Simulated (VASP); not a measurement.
Input of a VASP 6.6.1 run:

INCAR

```
SYSTEM = FeSn2F12
PREC = Accurate
ENCUT = 520
EDIFF = 1E-6
ISMEAR = 0
SIGMA = 0.01
LREAL = Auto
LASPH = .True.
NELM = 200
ALGO = Normal
ISIF = 2
LWAVE = .False.
LCHARG = .False.
ISPIN = 2
MAGMOM = 0 0 2 0 0 0 0 0 0 0 0 0 0 0 0
LORBIT = 11
LMAXMIX = 4
GGA = PE
NBANDS = 81
GGA_COMPAT = .False.
```

The input KPOINTS:

```
regular mesh
0
Gamma
  3 3 1
  0 0 0
```

The input POSCAR:

```
FeSn2F12
1.0
   -2.0250000000      2.0250000000      3.9650000000
    2.0250000000     -2.0250000000      3.9650000000
    6.0750000000      6.0750000000    -11.8950000000
Sn Fe F
2 1 12
Direct
    0.0000000000      0.0000000000      0.0000000000
    0.0000000000      0.0000000000      0.3333333300
    0.0000000000      0.0000000000      0.6666666700
    0.2370000000      0.2370000000      0.0000000000
    0.2370000000      0.2370000000      0.3333333300
    0.2370000000      0.2370000000      0.6666666700
    0.7630000000      0.7630000000      0.0000000000
    0.7630000000      0.7630000000      0.3333333300
    0.7630000000      0.7630000000      0.6666666700
    0.5000000000      0.0000000000      0.1666666700
    0.5000000000      0.0000000000      0.5000000000
    0.5000000000      0.0000000000      0.8333333300
    0.0000000000      0.5000000000      0.1666666700
    0.0000000000      0.5000000000      0.5000000000
    0.0000000000      0.5000000000      0.8333333300
```

Potentials or basis: VASP PAW PBE potentials, release 64 (Sn_d, Fe_sv, F).

The run is started by

```sh
$ cat potpaw_PBE.64/Sn_d/POTCAR potpaw_PBE.64/Fe_sv/POTCAR potpaw_PBE.64/F/POTCAR > POTCAR
$ mpirun -np 1 vasp_std > vasp.out
```

Q: Estimate the pressure.

A: 1.5 GPa.

Q: Predict the net moment.

A: 4.00 μB per cell.

Q: Predict the site moments.

A: Sn +0.01; Fe +3.30; F +0.00, +0.10, +0.07 (each value once) μB.

Forces on the atoms (eV/Å):
```
Sn  -0.061 -0.061  0.000
Sn   0.061  0.061  0.000
Fe   0.000  0.000  0.000
F   -0.013 -0.013  0.895
F    0.013  0.013  0.895
F    0.000  0.000 -2.796
F   -0.013 -0.013 -0.895
F    0.013  0.013 -0.895
F    0.000  0.000  2.796
F    0.000  0.000  0.000
F    0.053  1.562  0.000
F   -0.053 -1.562  0.000
F    0.000  0.000  0.000
F    1.562  0.053  0.000
F   -1.562 -0.053  0.000
```

Caveat: the k points lie up to 0.58 Å⁻¹ apart.

Timing: the PBE single point behind this (15 atoms in its input) needed 10 min of wall time on one MPI rank of AMD EPYC 7R13 (Zen 3). The host was shared, so the time is rough.
